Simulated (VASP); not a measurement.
# CuO (P1) in VASP: notebook

CuO is run at these levels: PBE+U; tasks: single point.

Program: VASP 6.6.1. These are calculated values, not measurements. Logs are shortened: lines on timing, memory, paths and dates and some standing lists are left out, and cuts for length are marked.

**1. The cell of the first run**

The typed cell holds 4 atoms: a = 2.883 Å, b = 2.899 Å, c = 5.178 Å, α = 95.58°, β = 94.58°, γ = 73.84°.

**2. Single point, PBE+U**

Input file INCAR:

```
SYSTEM = CuO
PREC     = Accurate       ! precision mode
ENCUT    = 700            ! plane-wave cutoff, eV
EDIFF    = 1E-6           ! SCF threshold, eV
ISMEAR   = -1             ! smearing method
SIGMA    = 0.05           ! smearing width, eV
LREAL    = .FALSE.        ! projectors in reciprocal space
LASPH    = .TRUE.         ! aspherical terms in the spheres
NELM     = 200            ! most SCF steps
ALGO     = Normal         ! electronic algorithm
ISIF     = 2              ! what is computed and relaxed
LWAVE    = .FALSE.        ! write WAVECAR
LCHARG   = .FALSE.        ! write CHGCAR
LMAXMIX  = 4              ! l up to which the mixer works
LDAU     = .TRUE.         ! DFT+U
LDAUTYPE = 2            
LDAUL    = 2 -1           ! shell
LDAUU    = 4 0            ! U, eV
LDAUJ    = 0 0          
LDAUPRINT= 1            
GGA      = PE             ! functional
NBANDS   = 33             ! bands
GGA_COMPAT= .FALSE.
```

Input file KPOINTS:

```
regular mesh
0
G
  10 10 5
  0 0 0
```

Input file POSCAR:

```
CuO
1.0
    2.3055752800     -1.7296126400      0.0728065900
    2.3157556600      1.7435441000      0.0481486400
   -0.7080927800     -0.0389675500      5.1290691300
Cu O
2 2
Direct
    0.0142532200      0.4796454100      0.0604322300
    0.4708797100      0.1540682100      0.4741201700
    0.5692681500      0.2960328600      0.2639427200
    0.4455989200      0.5702535100      0.7015048700
```

Potentials or basis: VASP PAW PBE potentials, release 64 (Cu_sv_GW, O).

Launch:

```
cat potpaw_PBE.64/Cu_sv_GW/POTCAR potpaw_PBE.64/O/POTCAR > POTCAR
mpirun -np 1 vasp_std > vasp.out
```

OUTCAR:

```text
SYSTEM = CuO
   PREC = Accurate
   ENCUT = 700
   EDIFF = 1E-6
   ISMEAR = -1
   LREAL = .FALSE.
   LASPH = .TRUE.
   NELM = 200
   ISIF = 2
   GGA = PE

 ion  position               nearest neighbor table
   1  0.014  0.480  0.060-   3 1.82   3 1.94   2 2.54
   2  0.471  0.154  0.474-   3 1.28   4 1.59   4 2.17   1 2.54
   3  0.569  0.296  0.264-   2 1.28   1 1.82   1 1.94
   4  0.446  0.570  0.702-   2 1.59   2 2.17

  LATTYP: Found a triclinic cell.
 ALAT       =     2.8831472484
 B/A-ratio  =     3.4975557396
 C/A-ratio  =     1.2046763103
 COS(alpha) =     0.0024017744
 COS(beta)  =     0.5977220526
 COS(gamma) =     0.6909142663

  Lattice vectors:

 A1 = (   2.3055752800,  -1.7296126400,   0.0728065900)
 A2 = (   8.5345691000,  -0.0111046300,   5.3709795900)
 A3 = (  -0.0101803800,  -3.4731567400,   0.0246579500)

Analysis of symmetry for initial positions (statically):
=====================================================================
 Subroutine PRICEL returns:
 Original cell was already a primitive cell.

 Routine SETGRP: Setting up the symmetry group for a
 triclinic supercell.

 Subroutine GETGRP returns: Found  1 space group operations
 (whereof  1 operations were pure point group operations)
 out of a pool of  2 trial point group operations.

The static configuration has the point symmetry C_1 .

Analysis of symmetry for dynamics (positions and initial velocities):
=====================================================================
 Subroutine PRICEL returns:
 Original cell was already a primitive cell.

 Routine SETGRP: Setting up the symmetry group for a
 triclinic supercell.

 Subroutine GETGRP returns: Found  1 space group operations
 (whereof  1 operations were pure point group operations)
 out of a pool of  2 trial point group operations.

The dynamic configuration has the point symmetry C_1 .

 Subroutine INISYM returns: Found  1 space group operations
[... 183 lines left out ...]
 -0.0171  0.9201 -0.0005 -0.0847  0.0206
 -0.0147 -0.0005  0.9543  0.0141 -0.0115
 -0.0051 -0.0847  0.0141  0.8047  0.0389
  0.0009  0.0206 -0.0115  0.0389  0.9421

spin component  2

  0.9532 -0.0171 -0.0147 -0.0051  0.0009
 -0.0171  0.9201 -0.0005 -0.0847  0.0206
 -0.0147 -0.0005  0.9543  0.0141 -0.0115
 -0.0051 -0.0847  0.0141  0.8047  0.0389
  0.0009  0.0206 -0.0115  0.0389  0.9421

 occupancies and eigenvectors

  o =  0.7482  v =  0.0556  0.4546 -0.0660  0.8576 -0.2245  0.0000  0.0000  0.0000  0.0000  0.0000      0.0000  0.0000  0.0000  0.0000  0.0000  0.0000  0.0000  0.0000  0.0000  0.0000
  o =  0.7482  v =  0.0000  0.0000  0.0000  0.0000  0.0000  0.0556  0.4546 -0.0660  0.8576 -0.2245      0.0000  0.0000  0.0000  0.0000  0.0000  0.0000  0.0000  0.0000  0.0000  0.0000
  o =  0.9308  v = -0.6353 -0.3553 -0.6117  0.1062 -0.2911  0.0000  0.0000  0.0000  0.0000  0.0000      0.0000  0.0000  0.0000  0.0000  0.0000  0.0000  0.0000  0.0000  0.0000  0.0000
  o =  0.9308  v =  0.0000  0.0000  0.0000  0.0000  0.0000 -0.6353 -0.3553 -0.6117  0.1062 -0.2911      0.0000  0.0000  0.0000  0.0000  0.0000  0.0000  0.0000  0.0000  0.0000  0.0000
  o =  0.9521  v =  0.0000  0.0000  0.0000  0.0000  0.0000 -0.3361 -0.1524  0.0852  0.3350  0.8627      0.0000  0.0000  0.0000  0.0000  0.0000  0.0000  0.0000  0.0000  0.0000  0.0000
  o =  0.9521  v = -0.3361 -0.1524  0.0852  0.3350  0.8627  0.0000  0.0000  0.0000  0.0000  0.0000      0.0000  0.0000  0.0000  0.0000  0.0000  0.0000  0.0000  0.0000  0.0000  0.0000
  o =  0.9693  v =  0.0000  0.0000  0.0000  0.0000  0.0000 -0.1881 -0.5300  0.7089  0.2593 -0.3376      0.0000  0.0000  0.0000  0.0000  0.0000  0.0000  0.0000  0.0000  0.0000  0.0000
  o =  0.9693  v = -0.1881 -0.5300  0.7089  0.2593 -0.3376  0.0000  0.0000  0.0000  0.0000  0.0000      0.0000  0.0000  0.0000  0.0000  0.0000  0.0000  0.0000  0.0000  0.0000  0.0000
  o =  0.9741  v =  0.0000  0.0000  0.0000  0.0000  0.0000 -0.6670  0.6025  0.3342 -0.2717 -0.0810      0.0000  0.0000  0.0000  0.0000  0.0000  0.0000  0.0000  0.0000  0.0000  0.0000
  o =  0.9741  v = -0.6670  0.6025  0.3342 -0.2717 -0.0810  0.0000  0.0000  0.0000  0.0000  0.0000      0.0000  0.0000  0.0000  0.0000  0.0000  0.0000  0.0000  0.0000  0.0000  0.0000

 number of electron      50.0000001 magnetization

 Free energy of the ion-electron system (eV)
  ---------------------------------------------------
  ext. energy  EPLUGINS =         0.00000000
  ---------------------------------------------------
  free energy    TOTEN  =        -6.76022362 eV

  energy without entropy =       -6.74562591  energy(sigma->0) =       -6.75292476

 E-fermi :   5.6834     XC(G=0): -11.9428

 val. band max:        5.6546869931   @ k =   0.2000   0.1000   0.4000
 cond. band min:       5.6898037304   @ k =  -0.0000   0.3000  -0.0000
 fundamental gap:      0.0351167373
 Fermi energy:         5.6834276984

 k-point     1 :       0.0000    0.0000    0.0000
  band No.  band energies     occupation
      1    -108.7850      2.00000
      2    -105.2549      2.00000
      3     -67.3212      2.00000
      4     -66.0747      2.00000
      5     -65.4005      2.00000
      6     -62.7660      2.00000
[... 853 lines left out ...]
     32      18.1134      0.00000
     33      21.0179      0.00000

 [... further k-points ...]

------------------------ aborting loop because EDIFF is reached ----------------------------------------

  FORCE on cell =-STRESS in cart. coord.  units (eV):
  Direction    XX          YY          ZZ          XY          YZ          ZX
  --------------------------------------------------------------------------------------
  -------------------------------------------------------------------------------------
  Total       22.0945546      6.2767440     43.0362139      2.5627744      0.0741991    -20.1457329
  in kB      856.9501030    243.4471534   1669.1844945     99.3986917      2.8778542   -781.3639254
  external PRESSURE =     923.1939170 kB  Pullay stress =       0.0000000 kB

 VOLUME and BASIS-vectors are now :
 -----------------------------------------------------------------------------
  energy-cutoff  :      700.00
  volume of cell :       41.31
      direct lattice vectors                 reciprocal lattice vectors
     2.305575280 -1.729612640  0.072806590     0.216532106 -0.288360522  0.027702516
     2.315755660  1.743544100  0.048148640     0.214688209  0.287519154  0.031823141
    -0.708092780 -0.038967550  5.129069130    -0.005089015  0.001394189  0.194275181

 POSITION                                       TOTAL-FORCE (eV/Angst)
 -----------------------------------------------------------------------------------
      1.10081      0.80928      0.33409         0.063382      1.224708     -3.335815
      1.10671     -0.56429      2.47350       -26.507917     -7.022690     31.555436
      1.81113     -0.47875      1.40948        22.948634      2.372533    -33.756733
      1.85120      0.19621      3.65797         3.495901      3.425449      5.537112
 -----------------------------------------------------------------------------------
    total drift:                                0.003667     -0.003147      0.005179

  FREE ENERGIE OF THE ION-ELECTRON SYSTEM (eV)
  ---------------------------------------------------
  free  energy   TOTEN  =        -6.7602236162 eV

  energy  without entropy=       -6.7456259096  energy(sigma->0) =       -6.75292476
```

OSZICAR:

```text
N       E                     dE             d eps       ncg     rms          rms(c)
DAV:   1     0.103168065532E+04    0.10317E+04   -0.37818E+04 26244   0.543E+03
DAV:   2     0.918984781950E+02   -0.93978E+03   -0.90042E+03 27724   0.137E+03
DAV:   3    -0.711530893971E+01   -0.99014E+02   -0.97062E+02 31269   0.495E+02
DAV:   4    -0.120154986804E+02   -0.49002E+01   -0.48859E+01 26419   0.121E+02
DAV:   5    -0.122554962414E+02   -0.24000E+00   -0.23991E+00 28552   0.230E+01    0.190E+01
DAV:   6    -0.915507394241E+01    0.31004E+01   -0.35485E+01 29856   0.476E+02    0.135E+01
DAV:   7    -0.702720991028E+01    0.21279E+01   -0.14081E+01 28072   0.302E+02    0.698E+00
DAV:   8    -0.684503513877E+01    0.18217E+00   -0.21693E+00 31056   0.112E+02    0.448E+00
DAV:   9    -0.681073034716E+01    0.34305E-01   -0.67343E-01 29496   0.491E+01    0.292E+00
DAV:  10    -0.676191679602E+01    0.48814E-01   -0.11767E-01 33152   0.292E+01    0.600E-01
DAV:  11    -0.676040521386E+01    0.15116E-02   -0.21875E-02 30832   0.727E+00    0.148E-01
DAV:  12    -0.676024511102E+01    0.16010E-03   -0.92605E-04 33094   0.165E+00    0.660E-02
DAV:  13    -0.676021841324E+01    0.26698E-04   -0.22891E-04 32192   0.957E-01    0.137E-02
DAV:  14    -0.676022359756E+01   -0.51843E-05   -0.27673E-05 30024   0.213E-01    0.971E-03
DAV:  15    -0.676022361618E+01   -0.18623E-07   -0.26167E-06 13840   0.937E-02
   1 F= -.67602236E+01 E0= -.67529248E+01  d E =-.145977E-01
```

stdout:

```text
POSCAR found type information on POSCAR CuO
 POSCAR found :  2 types and       4 ions
 scaLAPACK will be used
 LDA part: xc-table for (Slater+PW92), standard interpolation
 POSCAR, INCAR and KPOINTS ok, starting setup
 FFT: planning ... GRIDC
 FFT: planning ... GRID_SOFT
 FFT: planning ... GRID
 WAVECAR not read
 entering main loop
```

Wall time 7.5 min (1 thread of AMD EPYC 9R45 (Zen 5), shared host); peak memory 0.55 GiB.

What came out:

```
Free energy            : -6.7602 eV
Pressure               : 92.3 GPa
Largest force          : 41.806 eV/Å
Band gap on the k mesh : zero (bands 25 and 26 overlap by 0.36 eV)
```

Forces on the atoms (eV/Å):
```
Cu    0.063   1.225  -3.336
Cu  -26.508  -7.023  31.555
O    22.949   2.373 -33.757
O     3.496   3.425   5.537
```

Eigenvalues of the final occupation matrices:
```csv
site,spin,trace,eigenvalues
site 1 d,1,4.56,0.87 0.90 0.92 0.93 0.94
site 1 d,2,4.56,0.87 0.90 0.92 0.93 0.94
site 2 d,1,4.57,0.75 0.93 0.95 0.97 0.97
site 2 d,2,4.57,0.75 0.93 0.95 0.97 0.97
```

Caveat: atoms lie so close that the PAW spheres overlap strongly, which falsifies energies and pressures; the stress differs along the axes, from 24 to 167 GPa; semilocal functionals underestimate gaps, and a narrow one can read as zero; U without spin polarisation on a metal has little footing; forces of over 1 eV/Å act on the atoms, so gaps and moduli don't describe the material at rest.

[end of part 1 of 2]

The gap in the log of VASP goes by the Fermi energy; the results here count the filled bands.